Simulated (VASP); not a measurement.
The system is TeRu.

```
CELL_PARAMETERS angstrom
0.00000 3.11393 3.11393
3.11393 0.00000 3.11393
3.11393 3.11393 0.00000
ATOMIC_POSITIONS crystal
Ru 0.00000 0.00000 0.00000
Te 0.25000 0.25000 0.25000
```

Base run:

| Property | Result |
| --- | --- |
| Program | VASP 6.6.1 |
| Functional | LDA |
| Potentials or basis | VASP PAW LDA potentials, release 64 (Ru_pv, Te) |
| Cutoff | 500 eV |
| k mesh | 5 × 5 × 5 |
| Occupations | gaussian, width 0.05 eV |
| Spin | collinear spin |
| Starting moments | [1.63, -0.11] μB |
| Hubbard terms | Ru d U = 6.0 eV, J = 0.9 eV |

Its results: pressure -3.5 GPa; net moment 2.00 μB per cell; site moments Ru +2.01; Te -0.20 μB.

Question: The run is repeated on the same cell with these changes: spin from collinear spin to collinear spin, ferromagnetic start; moments at the start from [1.63, -0.11] to [4.0, 0.0]. What comes out?

Answer: Pressure -4.3 GPa; net moment 3.06 μB per cell; site moments Ru +2.73; Te +0.06 μB.

Caveats: the cell stands under tension; the U is typed as a test and isn't derived for this compound; an empty level that is flat over the whole mesh can mark a ghost state of the potentials, or a narrow d or f band (at least some runs).

Cost: of two timed runs behind this (LDA+U single point; inputs of 2 atoms), the shorter took 28 s of wall time and the longer 59 s, on one MPI rank of Intel Xeon (Emerald Rapids) or Intel Xeon 8481C. Launch command: `mpirun -np 1 vasp_std > vasp.out`. The machines were shared with other jobs.
